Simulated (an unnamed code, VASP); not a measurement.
## One calculation of SnO2, two programs

```xyz
6
Lattice="-2.0001 2.0001 5.1237 2.0001 -2.0001 5.1237 2.0001 2.0001 -5.1237" Properties=species:S:1:pos:R:3 pbc="T T T"
Sn    0.0000    2.0001    2.5618
Sn    0.0000    0.0000    0.0000
O     0.0000    0.0000    8.1623
O     0.0000    2.0001    4.6469
O     0.0000    0.0000    2.0851
O     0.0000    2.0001    0.4767
```

Alike in both runs: task single point; functional PBEsol; k mesh 10 × 10 × 10; occupations gaussian, width 0.02 eV; no spin polarisation.

|  | VASP | unnamed code |
| --- | --- | --- |
| version | VASP 6.6.1 | unnamed code |
| potentials or method | VASP PAW PBE potentials, release 64 (Sn_d, O) | scalar-relativistic, plane waves, PAW |
| plane-wave cutoff (eV) | 600 | 420 |
| valence electrons in the cell | 52 | 52 |

|  | VASP | unnamed code | unnamed code less VASP |
| --- | --- | --- | --- |
| gap on the k mesh at the Fermi level (eV) | 1.56 | 1.56 | +0.006 |
| least direct gap on the mesh (eV) | 1.94 | 1.95 | +0.005 |
| pressure (GPa) | 1.1 | 0.7 | -0.44 |
| traceless stress, the component that is largest in VASP (GPa) | -0.60 | -0.75 | -0.155 |
| rms of the force components (eV/Å) | 0.027 | 0.038 | +0.0110 |

VASP's potentials were made for PBE, not for PBEsol. Atom by atom the forces differ by 0.011 eV/Å (rms over components).

Cost of the runs:

- unnamed code: 29 s of wall time on 1 thread of an Arm Neoverse N1, started by `dft run input.yaml --threads 1 --pin off --max-ram 2560MiB --backend cpu --events-out ev --progress --plain --runs-dir out`.

Each time is that of a single run on a shared host, so it is rough. A run may also have computed things that aren't shown. The unnamed code was a development build. These times show the scale of the cost.
